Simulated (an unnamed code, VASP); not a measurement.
Cu in VASP and in the unnamed code

```
Cu
1.0
     0.00000    1.78959    1.78959
     1.78959    0.00000    1.78959
     1.78959    1.78959    0.00000
Cu
1
Direct
  0.00000 0.00000 0.00000
```

Alike in both runs: task single point; functional r2SCAN; k mesh 39 × 39 × 39; no spin polarisation.

|  | VASP | unnamed code |
| --- | --- | --- |
| version | VASP 6.6.1 | unnamed code |
| potentials or method | VASP PAW PBE potentials, release 64 (Cu) | plane-wave PAW, scalar-relativistic |
| plane-wave cutoff (eV) | 520 | 500 |
| occupations | methfessel-paxton of order 1, width 0.1 eV | cold, width 0.1 eV |
| valence electrons in the cell | 11 | 19 |

The unnamed code gave:

```
pressure (GPa) : 0.0
```

Task: Which values does VASP return?

Result: Pressure (GPa): 0.1.

VASP's potentials were made for PBE, not for r2SCAN. VASP's potentials hold 11 valence electrons a cell and the unnamed code's 19, so a difference there can come from the potentials and not from the codes.

Cost of the runs:

- unnamed code: 28 s of wall time on 2 threads of an Intel Xeon at 2.6 GHz (Ice Lake), started by `dft run input.yaml --threads 2 --pin off --max-ram 4096MiB --backend cpu --events-out ev --progress --plain --runs-dir out`.

Each time is that of a single run on a host shared with other jobs, which can slow it. A time includes anything else that the run computed. The unnamed code was a development build.
